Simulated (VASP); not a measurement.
# SnSe (I4mm) in VASP: a series of runs

Runs on SnSe. Level: PBE. Tasks: single point, relaxation of cell and atoms.

Program: VASP 6.6.1. These are calculated values, not measurements. Logs are shortened: lines on timing, memory, paths and dates and some standing lists are left out, and cuts for length are marked.

## 1. The cell of the first run

The structure is tetragonal, space group I4mm (No. 107). Conventional cell: a = 3.642 Å, b = 3.642 Å, c = 6.275 Å, α = 90.00°, β = 90.00°, γ = 90.00°. Within 3.4 Å of Sn (site symmetry 4mm) lie 5 Se at 2.61 to 2.63 Å. Se (site symmetry 4mm) has 5 Sn at 2.61 to 2.63 Å within 3.4 Å.

The cell was generated, and may not be a known phase.

## 2. Single point, PBE

INCAR

```
ALGO     = Normal         # electronic algorithm
EDIFF    = 1E-6           # SCF threshold, eV
ENCUT    = 520            # plane-wave cutoff, eV
GGA      = PE             # functional
ISIF     = 2              # what is computed and relaxed
ISMEAR   = 0              # smearing method
LASPH    = True           # aspherical terms in the spheres
LCHARG   = False          # write CHGCAR
LREAL    = False          # projectors in reciprocal space
LWAVE    = False          # write WAVECAR
NBANDS   = 17             # bands
NELM     = 80             # most SCF steps
PREC     = Accurate       # precision mode
SIGMA    = 0.1            # smearing width, eV
```

KPOINTS

```
k-points
0
Gamma
  6 6 6
```

POSCAR

```
SnSe
1.0
   -1.8211207900      1.8211207900      3.1373106800
    1.8211207900     -1.8211207900      3.1373106800
    1.8211207900      1.8211207900     -3.1373106800
Sn Se
1 1
Direct
    0.2919075800      0.2919075800      0.0000000000
    0.7080924200      0.7080924200      0.0000000000
```

Potentials or basis: VASP PAW PBE potentials, release 64 (Sn_d, Se).

Started as:

```console
$ cat potpaw_PBE.64/Sn_d/POTCAR potpaw_PBE.64/Se/POTCAR > POTCAR
$ mpirun -np 1 vasp_std > vasp.out
```

OUTCAR:

```text
EDIFF = 1E-6
   ENCUT = 520
   GGA = PE
   ISIF = 2
   ISMEAR = 0
   LASPH = True
   LREAL = False
   NELM = 80
   PREC = Accurate

 ion  position               nearest neighbor table
   1  0.292  0.292  0.000-   2 2.61   2 2.63   2 2.63   2 2.63   2 2.63
   2  0.708  0.708  0.000-   1 2.61   1 2.63   1 2.63   1 2.63   1 2.63

  LATTYP: Found a body centered tetragonal cell.
 ALAT       =     3.6422415800
 C/A-ratio  =     1.7227361838

  Lattice vectors:

 A1 = (  -1.8211207900,   1.8211207900,   3.1373106800)
 A2 = (   1.8211207900,  -1.8211207900,   3.1373106800)
 A3 = (   1.8211207900,   1.8211207900,  -3.1373106800)

Analysis of symmetry for initial positions (statically):
=====================================================================
 Subroutine PRICEL returns:
 Original cell was already a primitive cell.

 Routine SETGRP: Setting up the symmetry group for a
 body centered tetragonal supercell.

 Subroutine GETGRP returns: Found  8 space group operations
 (whereof  8 operations were pure point group operations)
 out of a pool of 16 trial point group operations.

The static configuration has the point symmetry C_4v.

Analysis of symmetry for dynamics (positions and initial velocities):
=====================================================================
 Subroutine PRICEL returns:
 Original cell was already a primitive cell.

 Routine SETGRP: Setting up the symmetry group for a
 body centered tetragonal supercell.

 Subroutine GETGRP returns: Found  8 space group operations
 (whereof  8 operations were pure point group operations)
 out of a pool of 16 trial point group operations.

The dynamic configuration has the point symmetry C_4v.

 Subroutine INISYM returns: Found  8 space group operations
 (whereof  8 operations are pure point group operations),
 and found     1 'primitive' translations

----------------------------------------------------------------------------------------

                                     Primitive cell

  volume of cell :      41.6193

  direct lattice vectors                    reciprocal lattice vectors
    -1.821120790  1.821120790  3.137310680     0.000000000  0.274556198  0.159372166
     1.821120790 -1.821120790  3.137310680     0.274556198  0.000000000  0.159372166
     1.821120790  1.821120790 -3.137310680     0.274556198  0.274556198  0.000000000

  length of vectors
     4.059024534  4.059024534  4.059024534     0.317459593  0.317459593  0.388281099

  position of ions in fractional coordinates (direct lattice)
     0.291907580  0.291907580  0.000000000
     0.708092420  0.708092420  0.000000000

  ion indices of the primitive-cell ions
   primitive index   ion index
                 1           1
                 2           2

----------------------------------------------------------------------------------------

 KPOINTS: k-points

Automatic generation of k-mesh.
 Grid dimensions read from file:
 generate k-points for:    6    6    6

 Generating k-lattice:

  Cartesian coordinates                     Fractional coordinates (reciprocal lattice)
     0.000000000  0.045759366  0.026562028     0.166666667 -0.000000000  0.000000000
     0.045759366  0.000000000  0.026562028    -0.000000000  0.166666667  0.000000000
     0.045759366  0.045759366  0.000000000     0.000000000  0.000000000  0.166666667

  Length of vectors
     0.052909932  0.052909932  0.064713516

  Shift w.r.t. Gamma in fractional coordinates (k-lattice)
     0.000000000  0.000000000  0.000000000

 Subroutine IBZKPT returns following result:
 ===========================================

 Found     30 irreducible k-points:

 Following reciprocal coordinates:
            Coordinates               Weight
  0.000000  0.000000  0.000000      1.000000
  0.166667  0.000000 -0.000000      8.000000
  0.333333  0.000000 -0.000000      8.000000
  0.500000  0.000000  0.000000      4.000000
  0.166667  0.166667 -0.000000      8.000000
  0.333333  0.166667 -0.000000     16.000000
[... 16 lines left out ...]
 -0.333333 -0.333333  0.166667      8.000000
 -0.166667 -0.333333  0.166667      8.000000
 [... further k-points ...]
   k-points           NKPTS =     30   k-points in BZ     NKDIM =     30   number of bands    NBANDS=     17
   number of dos      NEDOS =    301   number of ions     NIONS =      2
   total plane-waves  NPLWV =  27000
   dimension x,y,z NGX =    30 NGY =   30 NGZ =   30
   dimension x,y,z NGXF=    60 NGYF=   60 NGZF=   60
   ions per type =               1   1
   NGX,Y,Z   is equivalent  to a cutoff of  12.29, 12.29, 12.29 a.u.
   NGXF,Y,Z  is equivalent  to a cutoff of  24.57, 24.57, 24.57 a.u.
 SYSTEM =  unknown system
   PREC   = accura    normal or accurate (medium, high low for compatibility)
   ISTART =      0    job   : 0-new  1-cont  2-samecut
   ICHARG =      2    charge: 1-file 2-atom 10-const
   ISPIN  =      1    spin polarized calculation?
   LNONCOLLINEAR =      F non collinear calculations
   LSORBIT =      F    spin-orbit coupling
   LASPH  =      T    aspherical Exc in radial PAW
   ENCUT  =  520.0 eV  38.22 Ry    6.18 a.u.   7.55  7.55  7.55*2*pi/ulx,y,z
   NELM   =     80;   NELMIN=  2; NELMDL= -5     # of ELM steps
   EDIFF  = 0.1E-05   stopping-criterion for ELM
   LREAL  =      F    real-space projection
   EDIFFG = 0.1E-04   stopping-criterion for IOM
   NSW    =      0    number of steps for IOM
   IBRION =     -1    ionic relax: 0-MD 1-quasi-New 2-CG
   NFREE  =      0    steps in history (QN), initial steepest desc. (CG)
   ISIF   =      2    stress and relaxation
   ISYM   =      2    0-nonsym 1-usesym 2-fastsym
   POTIM  = 0.5000    time-step for ionic-motion
   TEBEG  =    0.0;   TEEND  =   0.0 temperature during run
   PSTRESS=    0.0 pullay stress
   NELECT =      20.0000    total number of electrons
   NUPDOWN=      -1.0000    fix difference up-down
   EMIN   =  10.00;   EMAX   =-10.00  energy-range for DOS
   EFERMI =   0.00;   METHOD = LEGACY
   ISMEAR =     0;   SIGMA  =   0.10  broadening in eV -4-tet -1-fermi 0-gaus
   EFERMI_NEDOS =   21; number of points for ismear=-14 and -15
   IALGO  =     38    algorithm
   IMIX   =      4    mixing-type and parameters
     AMIX     =   0.40;   BMIX     =  1.00
     AMIX_MAG =   1.60;   BMIX_MAG =  1.00
  volume/ion in A,a.u.               =      20.81       140.43
  Fermi-wavevector in a.u.,A,eV,Ry     =   1.282291  2.423178 22.371643  1.644269
  Thomas-Fermi vector in A             =   2.414611
   LORBIT       =      0    0 simple, 1 ext, 2 COOP (PROOUT), +10 PAW based schemes
   GGA     = PE    functional components
   LHFCALC =     F    Hartree Fock is set to
   AEXX    =    0.0000 exact exchange contribution
   IVDW    =     0    specifies the selected vdW correction
   LEPSILON=     F    determine dielectric tensor
   LRPA    =     F    only Hartree local field effects (RPA)
 non-spin polarized calculation
 Gauss-broadening in eV      SIGMA  =   0.10
  energy-cutoff  :      520.00
  volume of cell :       41.62
 maximum number of plane-waves:      1159
   NGX = 15   NGY = 15   NGZ = 15

 number of electron      20.0000004 magnetization

 Free energy of the ion-electron system (eV)
  ---------------------------------------------------
  ext. energy  EPLUGINS =         0.00000000
  ---------------------------------------------------
  free energy    TOTEN  =        -6.49908808 eV

  energy without entropy =       -6.49295635  energy(sigma->0) =       -6.49602221

 E-fermi :   9.8068     XC(G=0): -10.8289

 val. band max:        9.2877302472   @ k =  -0.1667   0.1667   0.1667
 cond. band min:       9.8327123502   @ k =   0.5000   0.1667   0.0000
 fundamental gap:      0.5449821029
 Fermi energy:         9.8068014168

 k-point     1 :       0.0000    0.0000    0.0000
  band No.  band energies     occupation
      1     -12.7657      2.00000
      2     -12.7320      2.00000
      3     -12.7072      2.00000
      4     -12.6882      2.00000
      5     -12.6882      2.00000
      6      -7.3558      2.00000
[... 9 lines left out ...]
     16      16.7769      0.00000
     17      17.9940      0.00000

 k-point     2 :       0.1667    0.0000   -0.0000
  band No.  band energies     occupation
      1     -12.7639      2.00000
      2     -12.7203      2.00000
      3     -12.7170      2.00000
      4     -12.6914      2.00000
      5     -12.6817      2.00000
      6      -7.0448      2.00000
[... 9 lines left out ...]
     16      16.5554      0.00000
     17      17.2129      0.00000

 k-point     3 :       0.3333    0.0000   -0.0000
  band No.  band energies     occupation
      1     -12.7686      2.00000
      2     -12.7454      2.00000
      3     -12.7052      2.00000
      4     -12.6722      2.00000
      5     -12.6697      2.00000
      6      -6.2427      2.00000
[... 9 lines left out ...]
     16      17.8770      0.00000
     17      19.8693      0.00000

 k-point     4 :       0.5000    0.0000    0.0000
  band No.  band energies     occupation
      1     -12.7727      2.00000
      2     -12.7578      2.00000
      3     -12.7078      2.00000
      4     -12.6639      2.00000
      5     -12.6526      2.00000
      6      -5.6613      2.00000
[... 9 lines left out ...]
     16      19.6048      0.00000
     17      20.7614      0.00000

 k-point     5 :       0.1667    0.1667   -0.0000
  band No.  band energies     occupation
      1     -12.7676      2.00000
      2     -12.7351      2.00000
      3     -12.7072      2.00000
      4     -12.6852      2.00000
      5     -12.6785      2.00000
      6      -6.6010      2.00000
[... 9 lines left out ...]
     16      18.5334      0.00000
     17      20.2161      0.00000

 k-point     6 :       0.3333    0.1667   -0.0000
  band No.  band energies     occupation
      1     -12.7851      2.00000
      2     -12.7493      2.00000
      3     -12.6955      2.00000
      4     -12.6731      2.00000
      5     -12.6665      2.00000
      6      -5.7751      2.00000
[... 9 lines left out ...]
     16      19.0268      0.00000
     17      20.0580      0.00000

 k-point     7 :       0.5000    0.1667    0.0000
  band No.  band energies     occupation
      1     -12.7977      2.00000
      2     -12.7481      2.00000
      3     -12.7016      2.00000
      4     -12.6711      2.00000
      5     -12.6478      2.00000
      6      -5.4465      2.00000
[... 9 lines left out ...]
     16      19.5460      0.00000
     17      21.9397      0.00000

 k-point     8 :      -0.3333    0.1667    0.0000
  band No.  band energies     occupation
      1     -12.7786      2.00000
      2     -12.7413      2.00000
      3     -12.7039      2.00000
      4     -12.6769      2.00000
      5     -12.6670      2.00000
      6      -6.1656      2.00000
[... 9 lines left out ...]
     16      18.9870      0.00000
     17      20.2402      0.00000
[... 203 lines left out ...]
      1     -12.7724      2.00000
      2     -12.7564      2.00000
      3     -12.7044      2.00000
      4     -12.6653      2.00000
      5     -12.6574      2.00000
      6      -5.6865      2.00000
[... 9 lines left out ...]
     16      19.1882      0.00000
     17      21.5060      0.00000

 k-point    20 :       0.5000    0.5000    0.1667
  band No.  band energies     occupation
      1     -12.8437      2.00000
      2     -12.7294      2.00000
      3     -12.7008      2.00000
      4     -12.6645      2.00000
      5     -12.6455      2.00000
      6      -4.8961      2.00000
[... 9 lines left out ...]
     16      18.9213      0.00000
     17      19.8602      0.00000

 k-point    21 :      -0.3333    0.5000    0.1667
  band No.  band energies     occupation
      1     -12.8022      2.00000
      2     -12.7450      2.00000
      3     -12.6913      2.00000
      4     -12.6736      2.00000
      5     -12.6615      2.00000
      6      -5.3195      2.00000
[... 9 lines left out ...]
     16      19.2442      0.00000
     17      20.2196      0.00000

 k-point    22 :      -0.1667    0.5000    0.1667
  band No.  band energies     occupation
      1     -12.7878      2.00000
      2     -12.7431      2.00000
      3     -12.7007      2.00000
      4     -12.6727      2.00000
      5     -12.6613      2.00000
      6      -5.7224      2.00000
[... 9 lines left out ...]
     16      19.6398      0.00000
     17      20.0015      0.00000

 k-point    23 :      -0.3333   -0.3333    0.1667
  band No.  band energies     occupation
      1     -12.8011      2.00000
      2     -12.7292      2.00000
      3     -12.7107      2.00000
      4     -12.6724      2.00000
      5     -12.6660      2.00000
      6      -5.9256      2.00000
[... 9 lines left out ...]
     16      19.5221      0.00000
     17      20.6549      0.00000

 k-point    24 :      -0.1667   -0.3333    0.1667
  band No.  band energies     occupation
      1     -12.7941      2.00000
      2     -12.7225      2.00000
      3     -12.7175      2.00000
      4     -12.6771      2.00000
      5     -12.6682      2.00000
      6      -6.4975      2.00000
[... 9 lines left out ...]
     16      18.2347      0.00000
     17      21.2817      0.00000

 [... further k-points ...]

------------------------ aborting loop because EDIFF is reached ----------------------------------------

  FORCE on cell =-STRESS in cart. coord.  units (eV):
  Direction    XX          YY          ZZ          XY          YZ          ZX
  --------------------------------------------------------------------------------------
  -------------------------------------------------------------------------------------
  Total       11.5292405     11.5292405      4.8939148      0.0000000     -0.0000000      0.0000000
  in kB      443.8295927    443.8295927    188.3961244      0.0000000     -0.0000000      0.0000000
  external PRESSURE =     358.6851032 kB  Pullay stress =       0.0000000 kB

 VOLUME and BASIS-vectors are now :
 -----------------------------------------------------------------------------
  energy-cutoff  :      520.00
  volume of cell :       41.62
      direct lattice vectors                 reciprocal lattice vectors
    -1.821120790  1.821120790  3.137310680     0.000000000  0.274556198  0.159372166
     1.821120790 -1.821120790  3.137310680     0.274556198  0.000000000  0.159372166
     1.821120790  1.821120790 -3.137310680     0.274556198  0.274556198  0.000000000

 POSITION                                       TOTAL-FORCE (eV/Angst)
 -----------------------------------------------------------------------------------
      0.00000      0.00000      1.83161        -0.000000     -0.000000     -0.485332
      0.00000      0.00000      4.44301         0.000000      0.000000      0.485332
 -----------------------------------------------------------------------------------
    total drift:                               -0.000000     -0.000000     -0.000195

  FREE ENERGIE OF THE ION-ELECTRON SYSTEM (eV)
  ---------------------------------------------------
  free  energy   TOTEN  =        -6.4990880761 eV

  energy  without entropy=       -6.4929563506  energy(sigma->0) =       -6.49602221
```

Run time: 42 s. Hardware: 1 thread of Intel Xeon 8259CL, shared host; peak memory 0.18 GiB.

Results:

* Free energy: -6.4991 eV
* Pressure: 35.9 GPa
* Largest force: 0.485 eV/Å
* Band gap on the k mesh: zero (bands 10 and 11 overlap by 0.03 eV)

Forces on the atoms (eV/Å):
```
Sn   0.000  0.000 -0.485
Se   0.000  0.000  0.485
```

Levels at points of the mesh, in eV from the Fermi level:
```csv
k point,band 7,band 8,band 9,band 10,band 11,band 12,band 13,band 14
"(0.00, 0.00, 0.00)",-4.40,-4.15,-4.15,-3.59,1.44,3.78,3.78,3.90
"(0.50, 0.00, 0.00)",-10.70,-4.96,-3.17,-1.61,1.10,1.19,2.04,7.29
"(0.50, 0.50, 0.00)",-8.50,-7.33,-6.94,-4.84,0.16,4.06,7.01,8.24
"(0.50, 0.50, 0.50)",-9.59,-5.39,-5.39,-4.43,1.79,5.85,7.22,7.22
```

Caveat: the stress differs along the axes, from 19 to 44 GPa; semilocal functionals underestimate gaps, and a narrow one can read as zero; spin-orbit coupling is left out, which moves the levels of the heavy elements.

## 3. Relaxation of cell and atoms, PBE

INCAR

```
SYSTEM = SnSe
PREC = Accurate
ENCUT = 600
EDIFF = 1E-7
ISMEAR = 0
SIGMA = 0.1
LREAL = .False.
LASPH = .True.
NELM = 100
ALGO = Normal
ISIF = 3
LWAVE = .False.
LCHARG = .False.
GGA = PE
IBRION = 2
NSW = 90
EDIFFG = -0.04
```

KPOINTS

```
Automatic mesh
0
Gamma
  6 6 6
  0 0 0
```

POSCAR is that of step 2.

Potentials or basis: VASP PAW PBE potentials, release 64 (Sn_d, Se).

Started as:

```console
$ cat potpaw_PBE.64/Sn_d/POTCAR potpaw_PBE.64/Se/POTCAR > POTCAR
$ mpirun -np 1 vasp_std > vasp.out
```

Wall time 6.6 min (1 thread of Intel Xeon 8259CL, shared host); peak memory 0.2 GiB.

Results (log left out):

```
Free energy                           : -8.2343 eV
Relaxed volume                        : 27.79 Å³/atom
Relaxed cell                          : a = 4.285 Å, b = 4.285 Å, c = 4.285 Å, α = 120.08°, β = 120.08°, γ = 89.86°
Space group after relaxing (to 0.1 Å) : I4mm (No. 107)
Energy gained by relaxing             : 867.5 meV/atom
Ionic steps                           : 17
Pressure after relaxing               : -0.1 GPa
Largest force after relaxing          : 0.010 eV/Å
Band gap on the k mesh                : 0.58 eV
```

Forces on the atoms (eV/Å):
```
Sn   0.000  0.000 -0.010
Se   0.000  0.000  0.010
```

Stress tensor (GPa, compression positive):
```
-0.11  0.00  0.00
 0.00 -0.11  0.00
 0.00  0.00  0.06
```

Step by step:
| step | energy change (eV) | largest force (eV/Å) | pressure (GPa) | volume (Å³) |
| --- | --- | --- | --- | --- |
| 1 | 0.0000 | 0.4852 | 35.90 | 41.62 |
| 2 | -1.2421 | 0.3802 | -6.53 | 76.05 |
| 3 | -1.6545 | 0.1010 | -0.26 | 59.76 |
| 4 | -1.6545 | 0.0882 | -0.56 | 60.17 |
| 5 | -1.6695 | 0.2098 | -0.36 | 59.60 |
| 6 | -1.6782 | 0.3837 | 0.02 | 58.88 |
| 7 | -1.6911 | 0.3357 | -0.13 | 58.57 |
| 8 | -1.7159 | 0.2219 | -0.41 | 57.59 |
| 9 | -1.6665 | 0.1026 | 0.57 | 55.51 |
| 10 | -1.7160 | 0.2266 | -0.31 | 57.26 |
| 11 | -1.7308 | 0.0699 | -0.17 | 56.42 |
| 12 | -1.7317 | 0.0376 | -0.08 | 56.16 |
| 13 | -1.7330 | 0.0394 | 0.09 | 55.82 |
| 14 | -1.7338 | 0.0435 | 0.41 | 55.26 |
| 15 | -1.7345 | 0.0306 | 0.22 | 55.38 |
| 16 | -1.7348 | 0.0191 | 0.02 | 55.52 |
| 17 | -1.7351 | 0.0100 | -0.05 | 55.57 |

Final structure:
```
CELL_PARAMETERS angstrom
-2.13991 2.13991 3.03393
2.13991 -2.13991 3.03393
2.13991 2.13991 -3.03393
ATOMIC_POSITIONS crystal
Sn 0.26034 0.26034 0.00000
Se 0.73966 0.73966 0.00000
```

Levels at points of the mesh, in eV from the valence-band top:
```
           k point  band 8  band 9  band 10  band 11  band 12  band 13
(0.00, 0.00, 0.00)   -2.14   -2.11    -2.11     4.18     4.18     4.27
(0.50, 0.00, 0.00)   -1.94   -1.88     0.00     0.58     1.32     1.38
(0.50, 0.50, 0.00)   -5.31   -3.52    -3.50     3.00     5.29     5.41
(0.50, 0.50, 0.50)   -5.09   -3.52    -3.52     3.13     5.29     5.29
```

Caveat: the volume moved by over 15 % at a fixed basis, so the end points are rough; semilocal functionals underestimate gaps, and a narrow one can read as zero; spin-orbit coupling is left out, which moves the levels of the heavy elements. A k mesh can miss the band edges.

[end of part 1 of 2]

The gap in the log of VASP goes by the Fermi energy; the results here count the filled bands.